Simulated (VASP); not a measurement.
# MoS2 in VASP: further runs, part 2 of 2

VASP 6.6.1. The steps go on from the part before.

### Step 4. Single point, LDA

This run uses another cell than the first one.

INCAR

```
PREC = Accurate
ENCUT = 400
EDIFF = 1E-6
ISMEAR = 0
SIGMA = 0.02
LREAL = F
LASPH = T
NELM = 120
ALGO = Normal
ISIF = 2
LWAVE = F
LCHARG = F
LDIPOL = T
IDIPOL = 3
DIPOL = 0.5 0.5 0.500
NBANDS = 20
GGA_COMPAT = F
NELMDL = -8
```

KPOINTS

```
Automatic mesh
0
Gamma
  12 12 1
```

POSCAR

```
MoS2
1.0
    3.1200802190      0.0000000000      0.0000000000
    1.5600401100      2.7020687310      0.0000000000
    0.0000000000      0.0000000000     26.2112098540
S Mo
2 1
Direct
    0.6666666667      0.6666666667      0.4407580775
    0.6666666667      0.6666666667      0.5592419225
    0.3333333333      0.3333333333      0.5000000000
```

Potentials or basis: VASP PAW LDA potentials, release 64 (S, Mo_sv).

Command:

```
> cat potpaw_LDA.64/S/POTCAR potpaw_LDA.64/Mo_sv/POTCAR > POTCAR
> mpirun -np 1 vasp_std > vasp.out
```

OUTCAR:

```text
PREC = Accurate
   ENCUT = 400
   EDIFF = 1E-6
   ISMEAR = 0
   LREAL = F
   LASPH = T
   NELM = 120
   ISIF = 2
   NELMDL = -8

 ion  position               nearest neighbor table
   1  0.667  0.667  0.441-   3 2.38   3 2.38   3 2.38
   2  0.667  0.667  0.559-   3 2.38   3 2.38   3 2.38
   3  0.333  0.333  0.500-   1 2.38   2 2.38   1 2.38   2 2.38   1 2.38   2 2.38

  LATTYP: Found a hexagonal cell.
 ALAT       =     3.1200802188
 C/A-ratio  =     8.4008128047

  Lattice vectors:

 A1 = (  -1.5600401100,  -2.7020687310,   0.0000000000)
 A2 = (   3.1200802190,   0.0000000000,   0.0000000000)
 A3 = (   0.0000000000,   0.0000000000,  26.2112098540)

Analysis of symmetry for initial positions (statically):
=====================================================================
 Subroutine PRICEL returns:
 Original cell was already a primitive cell.

 Routine SETGRP: Setting up the symmetry group for a
 hexagonal supercell.

 Subroutine GETGRP returns: Found 12 space group operations
 (whereof 12 operations were pure point group operations)
 out of a pool of 24 trial point group operations.

The static configuration has the point symmetry D_3h.

Analysis of symmetry for dynamics (positions and initial velocities):
=====================================================================
 Subroutine PRICEL returns:
 Original cell was already a primitive cell.

 Routine SETGRP: Setting up the symmetry group for a
 hexagonal supercell.

 Subroutine GETGRP returns: Found 12 space group operations
 (whereof 12 operations were pure point group operations)
 out of a pool of 24 trial point group operations.

The dynamic configuration has the point symmetry D_3h.

 Subroutine INISYM returns: Found 12 space group operations
 (whereof 12 operations are pure point group operations),
 and found     1 'primitive' translations

----------------------------------------------------------------------------------------

                                     Primitive cell

  volume of cell :     220.9781

  direct lattice vectors                    reciprocal lattice vectors
     3.120080219  0.000000000  0.000000000     0.320504580 -0.185043406  0.000000000
     1.560040110  2.702068731  0.000000000     0.000000000  0.370086811  0.000000000
     0.000000000  0.000000000 26.211209854     0.000000000  0.000000000  0.038151615

  length of vectors
     3.120080219  3.120080219 26.211209854     0.370086811  0.370086811  0.038151615

  position of ions in fractional coordinates (direct lattice)
     0.666666667  0.666666667  0.440758077
     0.666666667  0.666666667  0.559241922
     0.333333333  0.333333333  0.500000000

  ion indices of the primitive-cell ions
   primitive index   ion index
                 1           1
                 2           2
                 3           3

----------------------------------------------------------------------------------------

 KPOINTS: Automatic mesh

Automatic generation of k-mesh.
 Grid dimensions read from file:
 generate k-points for:   12   12    1

 Generating k-lattice:

  Cartesian coordinates                     Fractional coordinates (reciprocal lattice)
     0.026708715 -0.015420284  0.000000000     0.083333333  0.000000000  0.000000000
     0.000000000  0.030840568  0.000000000     0.000000000  0.083333333  0.000000000
     0.000000000  0.000000000  0.038151615     0.000000000  0.000000000  1.000000000

  Length of vectors
     0.030840568  0.030840568  0.038151615

  Shift w.r.t. Gamma in fractional coordinates (k-lattice)
     0.000000000  0.000000000  0.000000000

 Subroutine IBZKPT returns following result:
 ===========================================

 Found     19 irreducible k-points:

 Following reciprocal coordinates:
            Coordinates               Weight
  0.000000  0.000000  0.000000      1.000000
  0.083333 -0.000000  0.000000      6.000000
  0.166667 -0.000000  0.000000      6.000000
  0.250000  0.000000  0.000000      6.000000
  0.333333  0.000000  0.000000      6.000000
  0.416667 -0.000000  0.000000      6.000000
[... 11 lines left out ...]
 -0.416667  0.250000  0.000000     12.000000
 -0.333333  0.333333  0.000000      2.000000
   k-points           NKPTS =     19   k-points in BZ     NKDIM =     19   number of bands    NBANDS=     20
   number of dos      NEDOS =    301   number of ions     NIONS =      3
   total plane-waves  NPLWV =  72000
   dimension x,y,z NGX =    20 NGY =   20 NGZ =  180
   dimension x,y,z NGXF=    40 NGYF=   40 NGZF=  360
   ions per type =               2   1
   NGX,Y,Z   is equivalent  to a cutoff of  10.66, 10.66, 11.42 a.u.
   NGXF,Y,Z  is equivalent  to a cutoff of  21.31, 21.31, 22.83 a.u.
 SYSTEM =  unknown system
   PREC   = accura    normal or accurate (medium, high low for compatibility)
   ISTART =      0    job   : 0-new  1-cont  2-samecut
   ICHARG =      2    charge: 1-file 2-atom 10-const
   ISPIN  =      1    spin polarized calculation?
   LNONCOLLINEAR =      F non collinear calculations
   LSORBIT =      F    spin-orbit coupling
   LASPH  =      T    aspherical Exc in radial PAW
   ENCUT  =  400.0 eV  29.40 Ry    5.42 a.u.   5.09  5.09 42.74*2*pi/ulx,y,z
   NELM   =    120;   NELMIN=  2; NELMDL= -8     # of ELM steps
   EDIFF  = 0.1E-05   stopping-criterion for ELM
   LREAL  =      F    real-space projection
   EDIFFG = 0.1E-04   stopping-criterion for IOM
   NSW    =      0    number of steps for IOM
   IBRION =     -1    ionic relax: 0-MD 1-quasi-New 2-CG
   NFREE  =      0    steps in history (QN), initial steepest desc. (CG)
   ISIF   =      2    stress and relaxation
   ISYM   =      2    0-nonsym 1-usesym 2-fastsym
   POTIM  = 0.5000    time-step for ionic-motion
   TEBEG  =    0.0;   TEEND  =   0.0 temperature during run
   PSTRESS=    0.0 pullay stress
   NELECT =      26.0000    total number of electrons
   NUPDOWN=      -1.0000    fix difference up-down
   EMIN   =  10.00;   EMAX   =-10.00  energy-range for DOS
   EFERMI =   0.00;   METHOD = LEGACY
   ISMEAR =     0;   SIGMA  =   0.02  broadening in eV -4-tet -1-fermi 0-gaus
   EFERMI_NEDOS =   21; number of points for ismear=-14 and -15
   IALGO  =     38    algorithm
   IMIX   =      4    mixing-type and parameters
     AMIX     =   0.40;   BMIX     =  1.00
     AMIX_MAG =   1.60;   BMIX_MAG =  1.00
  volume/ion in A,a.u.               =      73.66       497.08
  Fermi-wavevector in a.u.,A,eV,Ry     =   0.802200  1.515939  8.755696  0.643525
  Thomas-Fermi vector in A             =   1.909833
   LORBIT       =      0    0 simple, 1 ext, 2 COOP (PROOUT), +10 PAW based schemes
   GGA     = CA    functional components
   LHFCALC =     F    Hartree Fock is set to
   AEXX    =    0.0000 exact exchange contribution
   IVDW    =     0    specifies the selected vdW correction
   LEPSILON=     F    determine dielectric tensor
   LRPA    =     F    only Hartree local field effects (RPA)
 non-spin polarized calculation
 Gauss-broadening in eV      SIGMA  =   0.02
  energy-cutoff  :      400.00
  volume of cell :      220.98
 maximum number of plane-waves:      4053
   NGX = 11   NGY = 11   NGZ = 85

 dipolmoment           0.000000      0.000000      0.000000 electrons x Angstroem

 number of electron      26.0000003 magnetization

 dipolmoment           0.000000      0.000000     -0.000000 electrons x Angstroem

 Free energy of the ion-electron system (eV)
  ---------------------------------------------------
  ext. energy  EPLUGINS =         0.00000000
  ---------------------------------------------------
  free energy    TOTEN  =       -24.36515044 eV

  energy without entropy =      -24.36515044  energy(sigma->0) =      -24.36515044

 E-fermi :  -2.7557     XC(G=0):  -3.0381

 val. band max:       -3.0505897377   @ k =  -0.3333   0.3333   0.0000
 cond. band min:      -1.1818652780   @ k =  -0.3333   0.3333   0.0000
 fundamental gap:      1.8687244597
 Fermi energy:        -2.7556984204

 k-point     1 :       0.0000    0.0000    0.0000
  band No.  band energies     occupation
      1     -63.4523      2.00000
      2     -37.8517      2.00000
      3     -37.5545      2.00000
      4     -37.5545      2.00000
      5     -17.2904      2.00000
      6     -15.8939      2.00000
[... 426 lines left out ...]
     19       4.5643      0.00000
     20       6.5452      0.00000

------------------------ aborting loop because EDIFF is reached ----------------------------------------

 vacuum level on the upper side and lower side of the slab       (xc-potential included)        -0.010        -0.010

  FORCE on cell =-STRESS in cart. coord.  units (eV):
  Direction    XX          YY          ZZ          XY          YZ          ZX
  --------------------------------------------------------------------------------------
  -------------------------------------------------------------------------------------
  Total       -0.0241559     -0.0241559     -0.0444434     -0.0000000      0.0000000      0.0000000
  in kB       -0.1751399     -0.1751399     -0.3222321     -0.0000000      0.0000000      0.0000000
  external PRESSURE =      -0.2241706 kB  Pullay stress =       0.0000000 kB

 VOLUME and BASIS-vectors are now :
 -----------------------------------------------------------------------------
  energy-cutoff  :      400.00
  volume of cell :      220.98
      direct lattice vectors                 reciprocal lattice vectors
     3.120080219  0.000000000  0.000000000     0.320504580 -0.185043406  0.000000000
     1.560040110  2.702068731  0.000000000     0.000000000  0.370086811  0.000000000
     0.000000000  0.000000000 26.211209854     0.000000000  0.000000000  0.038151615

 POSITION                                       TOTAL-FORCE (eV/Angst)
 -----------------------------------------------------------------------------------
      3.12008      1.80138     11.55280         0.000000      0.000000     -0.016666
      3.12008      1.80138     14.65841         0.000000      0.000000      0.016666
      1.56004      0.90069     13.10560        -0.000000     -0.000000      0.000000
 -----------------------------------------------------------------------------------
    total drift:                                0.000001      0.000000      0.000000

  FREE ENERGIE OF THE ION-ELECTRON SYSTEM (eV)
  ---------------------------------------------------
  free  energy   TOTEN  =       -24.3651504382 eV

  energy  without entropy=      -24.3651504382  energy(sigma->0) =      -24.36515044

 vacuum level on the upper side and lower side of the slab         3.092         3.092
```

stdout:

```text
POSCAR found type information on POSCAR S Mo
 POSCAR found :  2 types and       3 ions
 scaLAPACK will be used
 LDA part: xc-table for (Slater(with rela. corr.)+CA(PZ))
 , standard interpolation
 POSCAR, INCAR and KPOINTS ok, starting setup
 FFT: planning ... GRIDC
 FFT: planning ... GRID_SOFT
 FFT: planning ... GRID
 WAVECAR not read
 entering main loop
```

Run time: 54 s. Hardware: 1 thread of Intel Xeon 8481C, shared host; peak memory 0.23 GiB.

Results:

```yaml
Free_energy: -24.3652 eV
Largest_force: 0.017 eV/Å
Band_gap_on_the_k_mesh: 1.87 eV
```

Forces in eV/Å, atoms in the order of the input:
```
S    0.000  0.000 -0.017
S    0.000  0.000  0.017
Mo   0.000  0.000  0.000
```

### Step 5. Overview

```csv
level,potentials or basis,cell,gap on the mesh (eV),largest force (eV/Å)
PBE,"VASP PAW PBE potentials, release 64 (S, Mo_sv)","a = 3.217, b = 3.217, c = 30.051 Å, angles 90.0, 90.0, 60.0°, 3 atoms, atomic positions A",1.43,0.01
LDA,"VASP PAW LDA potentials, release 64 (S, Mo_sv)","a = 3.120, b = 3.120, c = 30.051 Å, angles 90.0, 90.0, 60.0°, 3 atoms, atomic positions A",1.87,0.02
LDA,"VASP PAW LDA potentials, release 64 (S, Mo_sv)","a = 3.120, b = 3.120, c = 26.211 Å, angles 90.0, 90.0, 60.0°, 3 atoms, atomic positions B",1.87,0.02
```

Alike in all rows: task single point; no spin polarisation; k mesh 12 × 12 × 1; cutoff (eV) 400; smearing gaussian 0.02 eV.

Absolute energies hang on the potentials; compare differences alone.
